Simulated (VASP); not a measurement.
Here is a VASP 6.6.1 calculation.

File INCAR:

```
PREC = Accurate ; ENCUT = 520
EDIFF = 1E-7 ; ISMEAR = 0
SIGMA = 0.1 ; LREAL = False
LASPH = True ; NELM = 150
ALGO = Normal ; ISIF = 2
LWAVE = False ; LCHARG = True
ISPIN = 2 ; MAGMOM = 0 0 0 0 1 1 1 1
LORBIT = 11 ; GGA = PE
LELF = True ; LVHAR = True
NBANDS = 35
```

File KPOINTS:

```
regular mesh
0
Gamma
  6 6 2
```

Contents of POSCAR:

```
Al3GaN4
1.0
    3.3522266300      0.0000000000      0.0000000000
    0.0000000000      3.3522266300      0.0000000000
    0.0000000000      0.0000000000      9.4815287300
Al Ga N
3 1 4
Direct
    0.0000000000      0.0000000000      0.0000000000
    0.5000000000      0.5000000000      0.2500000000
    0.5000000000      0.5000000000      0.7500000000
    0.0000000000      0.0000000000      0.5000000000
    0.0000000000      0.0000000000      0.7500000000
    0.5000000000      0.5000000000      0.0000000000
    0.0000000000      0.0000000000      0.2500000000
    0.5000000000      0.5000000000      0.5000000000
```

Potentials or basis: VASP PAW PBE potentials, release 64 (Al, Ga_d, N).

Command:

```bash
$ cat potpaw_PBE.64/Al/POTCAR potpaw_PBE.64/Ga_d/POTCAR potpaw_PBE.64/N/POTCAR > POTCAR
$ mpirun -np 1 vasp_std > vasp.out
```

(1) Estimate the largest force.

(2) Estimate the band gap on the k mesh.

## Answers

(1) 0.427 eV/Å.

(2) zero (filled and empty bands overlap).

The PBE single point behind this (8 atoms in its input) took 3 min of wall time on one MPI rank of Intel Xeon Platinum 8488C (Sapphire Rapids). The host was shared with other jobs, which can slow a run.
